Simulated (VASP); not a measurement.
Input of a VASP 6.6.1 run:

Contents of INCAR:

```
SYSTEM = Si11N16
ALGO = Normal
EDIFF = 1E-6
ENCUT = 520
GGA = PE
GGA_COMPAT = .False.
ISIF = 2
ISMEAR = -1
LASPH = .True.
LCHARG = .True.
LELF = .True.
LREAL = .False.
LVHAR = .True.
LWAVE = .False.
NBANDS = 81
NELM = 120
PREC = Accurate
SIGMA = 0.01
```

File KPOINTS:

```
k-points
0
Gamma
  1 1 1
  0 0 0
```

File POSCAR:

```
Si11N16
1.0
    7.6639217100      0.0000000000      0.0000000000
   -3.8319608600      6.6371509000      0.0000000000
    0.0000000000      0.0000000000      5.8525451500
Si N
11 16
Direct
    0.2233922353      0.8249165445      0.3774329049
    0.4085019317      0.2252046556      0.1254671314
    0.8211400796      0.5987537111      0.1254662936
    0.1761941911      0.4026329607      0.3738377895
    0.5901486084      0.7684713365      0.3763433835
    0.7701137989      0.1740719702      0.1254221211
    0.2233966358      0.8248940896      0.8734703007
    0.8194122111      0.5963269355      0.6254595009
    0.1762339110      0.4026866266      0.8770331553
    0.5901329830      0.7684221015      0.8745134745
    0.7684551394      0.1734179018      0.6254500065
    0.3284706186      0.6639694643      0.3739474725
    0.6693229944      0.3344753681      0.1254612014
    0.9610268305      0.6762090900      0.3738867958
    0.2934612938      0.9649921554      0.1254350270
    0.6639007366      0.7019553272      0.1254531316
    0.3420105421      0.3155976956      0.3596821057
    0.0273016681      0.3348988575      0.1254172586
    0.7015335574      0.0317585337      0.3738431341
    0.3284764182      0.6640100264      0.8768722299
    0.6797676226      0.3383090643      0.6254995133
    0.9610120556      0.6762211268      0.8770380609
    0.3080146677      0.9435273247      0.6254565854
    0.6688262805      0.7086960419      0.6254208475
    0.3423547306      0.3160337747      0.8913361297
    0.0366042492      0.3170251091      0.6254548411
    0.7015591989      0.0317175594      0.8770335216
```

Potentials or basis: VASP PAW PBE potentials, release 64 (Si, N).

Launch:

```sh
$ cat potpaw_PBE.64/Si/POTCAR potpaw_PBE.64/N/POTCAR > POTCAR
$ mpirun -np 1 vasp_gam > vasp.out
```

Question: What does it give for the band gap on the k mesh?

Answer: 0.07 eV.

Question: Estimate the largest force.

Answer: 0.076 eV/Å.

Question: Estimate the pressure.

Answer: 2.3 GPa.

Stress tensor (GPa, compression positive):
```
 0.46  0.02  0.00
 0.02 -2.39  0.01
 0.00  0.01  8.71
```

Caveat: the k points lie up to 1.07 Å⁻¹ apart.

Time and hardware: the PBE single point behind this (27 atoms in its input) needed 91 s of wall time on one MPI rank of Intel Xeon Platinum 8259CL (Skylake/Cascade Lake). The host was shared with other jobs, which can slow a run.
